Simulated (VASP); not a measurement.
**Mg: relaxation of cell and atoms with PBE**

Mg:

```
CELL_PARAMETERS angstrom
3.20930 0.00000 0.00000
-1.60465 2.77934 0.00000
0.00000 0.00000 5.21030
ATOMIC_POSITIONS crystal
Mg 0.33333 0.66667 0.25000
Mg 0.66667 0.33333 0.75000
```

* Program: VASP 6.6.1
* Task: relaxation of cell and atoms
* Functional: PBE
* Potentials or basis: VASP PAW PBE potentials, release 64 (Mg)
* Cutoff: 600 eV
* k mesh: 9 × 9 × 5
* Occupations: methfessel-paxton, width 0.05 eV
* Spin: no spin polarisation
* Dipole correction: no
* Further INCAR settings: ALGO = Normal; EDIFF = 1e-07; IBRION = 2; EDIFFG = -0.03; NSW = 80; ISIF = 3

The relaxed volume is 22.92 Å³/atom. The relaxed cell is a = 3.191 Å, b = 3.191 Å, c = 5.197 Å, α = 90.00°, β = 90.00°, γ = 120.00°, the space group after relaxing (to 0.1 Å) is P6_3/mmc (No. 194) and the energy gained by relaxing is 0.9 meV/atom. The ionic steps are 2, the pressure after relaxing is -0.2 GPa and the band gap on the k mesh is zero (bands 2 and 3 overlap by 2.25 eV).

The path:
| step | energy change (eV) | largest force (eV/Å) | pressure (GPa) | volume (Å³) |
| --- | --- | --- | --- | --- |
| 1 | 0.0000 | 0.0000 | -0.65 | 46.47 |
| 2 | -0.0018 | 0.0000 | -0.16 | 45.85 |

Final structure:
```
CELL_PARAMETERS angstrom
3.19149 0.00000 0.00000
-1.59575 2.76391 0.00000
0.00000 0.00000 5.19730
ATOMIC_POSITIONS crystal
Mg 0.33333 0.66667 0.25000
Mg 0.66667 0.33333 0.75000
```

Levels at points of the mesh, in eV from the Fermi level:
```tsv
k point	band 1	band 2	band 3	band 4	band 5
(0.00, 0.00, 0.00)	-6.89	-1.65	-1.22	11.03	11.03
```

It took 16 s on 1 thread of Intel Xeon 8481C, with other jobs on the host, peak memory 0.19 GiB.
